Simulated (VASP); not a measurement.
Al: elastic constants with LDA

The system is Al.

```xyz
1
Lattice="-1.5912 1.5912 1.5912 1.5912 -1.5912 1.5912 1.5912 1.5912 -1.5912" Properties=species:S:1:pos:R:3 pbc="T T T"
Al    0.0000    0.0000    0.0000
```

This isn't the form of Al at room conditions, which is fcc.

| Quantity | Value |
| --- | --- |
| Program | VASP 6.6.1 |
| Task | elastic constants |
| Functional | LDA |
| Potentials or basis | VASP PAW LDA potentials, release 64 (Al) |
| Cutoff | 600 eV |
| k mesh | 9 × 9 × 9 |
| Occupations | fermi-dirac, width 0.05 eV |
| Spin | no spin polarisation |
| Dipole correction | no |
| Ions in elastic constants | relaxed |
| Further INCAR settings | ALGO = Normal; EDIFF = 1e-08; NBANDS = 8; IBRION = 6; POTIM = 0.015; NSW = 1; ISIF = 3 |

```
Elastic constants C11, C12, C44 : 38, 94, 51 GPa
Voigt bulk modulus              : 75 GPa
```

Elastic tensor in Voigt notation (GPa, in the Cartesian axes of the cell as first typed):
```
38 94 94  0  0  0
94 38 94  0  0  0
94 94 38  0  0  0
 0  0  0 51  0  0
 0  0  0  0 51  0
 0  0  0  0  0 51
```

Clamped-ion elastic tensor (GPa):
```
38 94 94  0  0  0
94 38 94  0  0  0
94 94 38  0  0  0
 0  0  0 51  0  0
 0  0  0  0 51  0
 0  0  0  0  0 51
```

It took 3.8 min on 1 thread of AMD EPYC 7R43 64-Core Processor (Zen 3) (shared host), peak memory 0.14 GiB.

Pressure term: the cell is under a pressure of 0.54 GPa, the mean of the first three numbers on OUTCAR's first "in kB" line. By the convention of its IBRION = 6 tables, VASP leaves the pressure out of the nine constants of the upper-left block (C11, C12, …, C33). The slopes of stress against strain, which give the moduli and decide stability, include it. So 0.54 GPa was added to those nine, and the others, such as C44, are unchanged. That makes C11 38 GPa in place of 37.

Caveat: the elastic tensor has a negative eigenvalue, so either the cell is unstable as it stands or the mesh is too thin.
